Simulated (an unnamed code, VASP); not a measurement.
# Cs2AgBiBr6 in VASP and in the unnamed code

```
Cs Ag Bi Br
1.0
     0.00000    5.61539    5.61539
     5.61539    0.00000    5.61539
     5.61539    5.61539    0.00000
Cs Ag Bi Br
2 1 1 6
Direct
  0.25000 0.25000 0.25000
  0.75000 0.75000 0.75000
  0.00000 0.00000 0.00000
  0.50000 0.50000 0.50000
  0.24817 0.75183 0.75183
  0.24817 0.75183 0.24817
  0.75183 0.24817 0.75183
  0.75183 0.24817 0.24817
  0.75183 0.75183 0.24817
  0.24817 0.24817 0.75183
```

Alike in both runs: task single point; functional r2SCAN; k mesh 4 × 4 × 4; no spin polarisation.

|  | VASP | unnamed code |
| --- | --- | --- |
| version | VASP 6.6.1 | unnamed code |
| potentials or method | VASP PAW PBE potentials, release 64 (Cs_sv, Ag, Bi_d, Br) | plane waves, PAW |
| plane-wave cutoff (eV) | 520 | 500 |
| occupations | gaussian, width 0.01 eV | fixed |
| valence electrons in the cell | 86 | 94 |

The unnamed code gave:

```
gap on the k mesh at the Fermi level (eV) : 1.64
pressure (GPa)                            : 0.9
rms of the force components (eV/Å)        : 0.043
```

**Question.** Which values does VASP return?

**Answer.** gap on the k mesh at the Fermi level (eV): 1.62; pressure (GPa): 0.9; rms of the force components (eV/Å): 0.046.

VASP's potentials were made for PBE, not for r2SCAN. Atom by atom the forces differ by 0.003 eV/Å (rms over components). VASP's potentials hold 86 valence electrons a cell and the unnamed code's 94, so a difference there can come from the potentials and not from the codes.

Neither program's run includes spin-orbit coupling.

Run times:

- unnamed code: 15 s of wall time on 2 threads of an Arm Neoverse V1, started by `dft run input.yaml --threads 2 --pin off --max-ram 3686MiB --backend cpu --events-out ev --progress --plain --runs-dir out`.

Each time is that of a single run on a host shared with other jobs, which can slow it. A time includes anything else that the run computed. The unnamed code was a development build.
